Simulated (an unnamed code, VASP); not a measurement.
## One calculation of AlFe2, two programs

```
Al Fe
1.0
     4.02158    0.00000    0.00000
    -2.01079    3.48279    0.00000
     0.00000    0.00000    2.48224
Al Fe
1 2
Cartesian
  0.0000 0.0000 0.0000
  0.0000 2.3219 1.2411
  2.0108 1.1609 1.2411
```

Alike in both runs: task single point; functional LDA; k mesh 7 × 7 × 9; collinear spin.

```csv
,VASP,unnamed code
version,VASP 6.6.1,unnamed code
potentials or method,"VASP PAW LDA potentials, release 64 (Al, Fe), cutoff 520 eV",all-electron (LAPW or listed datasets)
occupations,"methfessel-paxton of order 1, width 0.1 eV",cold
```

|  | VASP | unnamed code | unnamed code less VASP |
| --- | --- | --- | --- |
| net moment per atom (μB) | 0.99 | 1.03 | +0.049 |
| size of the moment on the site where the two differ most (μB) | 1.47 | 1.55 | +0.085 |

LDA's correlation is that of Perdew and Zunger in VASP and of Perdew and Wang (1992) in the unnamed code. Site moments also hang on the region over which each program counts them. The unnamed code ran all-electron here, and VASP with PAW potentials. The unnamed code's warnings: stability check not made.
